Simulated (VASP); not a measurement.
Input of a VASP 6.6.1 run:

File INCAR:

```
SYSTEM = H3CCl
PREC = Accurate ; ENCUT = 520
EDIFF = 1E-6 ; ISMEAR = -1
SIGMA = 0.05 ; LREAL = Auto
LASPH = .True. ; NELM = 60
ALGO = Normal ; ISIF = 2
LWAVE = .False. ; LCHARG = .False.
GGA = PE ; IVDW = 12
NBANDS = 82
```

The input KPOINTS:

```
Automatic mesh
0
Gamma
  1 1 1
  0 0 0
```

File POSCAR:

```
H3CCl
1.0
    9.8538750000      0.0000000000      0.0000000000
    0.0000000000      9.8538750000      0.0000000000
    0.0000000000      0.0000000000      9.8538750000
C Cl H
8 8 24
Direct
    0.6985678223      0.7879539775      0.7054585125
    0.0279382476      0.4094734305      0.5934822595
    0.3979652675      0.3507249686      0.6260988697
    0.9514125154      0.8608491583      0.9021932996
    0.1190191676      0.5068767363      0.9078966396
    0.5709530515      0.4772437239      0.0071545458
    0.4647105834      0.1284266342      0.0605548579
    0.3054940315      0.6909363068      0.4191954942
    0.6060356966      0.6754398650      0.6026258705
   -0.0138118253      0.2394590960      0.5369562735
    0.3469295074      0.2004592102      0.5315066408
    0.8857124735      0.9943499385      1.0026207964
   -0.0480927554      0.4419885578      0.9497481955
    0.6018951935      0.6525554668      0.0226103944
    0.5546853395      0.1341096777      0.2190204361
    0.4079613350      0.5788281260      0.3301746775
    0.6728013091      0.8860981086      0.6617802641
    0.6876482602      0.7617916809      0.8150296203
    0.8059468991      0.7729649503      0.6760081694
   -0.0443886288      0.4254163971      0.6807981632
    0.1348809479      0.4079816316      0.6221816291
    0.0057845264      0.4688206416      0.4921211199
    0.4924357169      0.3701183545      0.5670256625
    0.3160178103      0.4205959584      0.5937258185
    0.4261876673      0.3248062311      0.7317730335
    1.0330758204      0.8056627469      0.9598153011
    0.8773096878      0.7774809402      0.8920856008
    0.9932031815      0.9172838097      0.8148469511
    0.1125039642      0.5977851353      0.9745607692
    0.1910821885      0.4246552752      0.9155991932
    0.1336834494      0.5193895802      0.7976963377
    0.6101356066      0.4222501300     -0.0894368967
    0.6271238472      0.4176022123      0.0938818485
    0.4593827301      0.4577285586     -0.0023341071
    0.4537301315      0.2378658142      0.0059468991
    0.5135340158      0.0654463346     -0.0204995497
    0.3647905012      0.0847889790      0.0810645558
    0.3569154267      0.7395872182      0.5037307658
    0.2738516573      0.7868376654      0.3686570004
    0.2079993911      0.6550925397      0.4527660438
```

Potentials or basis: VASP PAW PBE potentials, release 64 (C, Cl, H).

Command:

```sh
$ cat potpaw_PBE.64/C/POTCAR potpaw_PBE.64/Cl/POTCAR potpaw_PBE.64/H/POTCAR > POTCAR
$ mpirun -np 1 vasp_gam > vasp.out
```

(1) Predict the pressure.

(2) What does it give for the largest force?

(3) What does it give for the band gap on the k mesh?

## Answers

(1) -0.8 GPa.

(2) 2.811 eV/Å.

(3) 4.83 eV.

Caveat: the k points lie up to 0.64 Å⁻¹ apart.

The PBE+D3(BJ) single point behind this (40 atoms in its input) needed 96 s of wall time on one MPI rank of Intel Xeon 6975P-C (Granite Rapids). The host was shared with other jobs, which can slow a run.
